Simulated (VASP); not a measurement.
A run of VASP 6.6.1:

The input INCAR:

```
SYSTEM = Ag
PREC = Accurate
ENCUT = 500
EDIFF = 1E-6
ISMEAR = 0
SIGMA = 0.1
LREAL = .False.
LASPH = .True.
NELM = 120
ALGO = Normal
ISIF = 2
LWAVE = .False.
LCHARG = .False.
GGA = CA
NBANDS = 12
GGA_COMPAT = .False.
```

The input KPOINTS:

```
Automatic mesh
0
Gamma
  16 16 16
  0 0 0
```

File POSCAR:

```
Ag
1.0
    0.0000000000      2.0009086783      2.0009086783
    2.0009086783      0.0000000000      2.0009086783
    2.0009086783      2.0009086783      0.0000000000
Ag
1
Direct
    0.0000000000      0.0000000000      0.0000000000
```

Potentials or basis: VASP PAW LDA potentials, release 64 (Ag).

Launch:

```sh
$ cat potpaw_LDA.64/Ag/POTCAR > POTCAR
$ mpirun -np 1 vasp_std > vasp.out
```

Hardware: 1 thread of Intel(R) Xeon(R) Processor (Emerald Rapids) (shared host).

**Question.** How long does it take, and how much memory?

**Answer.** It took 23 s on 1 thread of Intel(R) Xeon(R) Processor (Emerald Rapids), on a shared host, peak memory 0.15 GiB. Counts: scf iterations 11, k points 145.
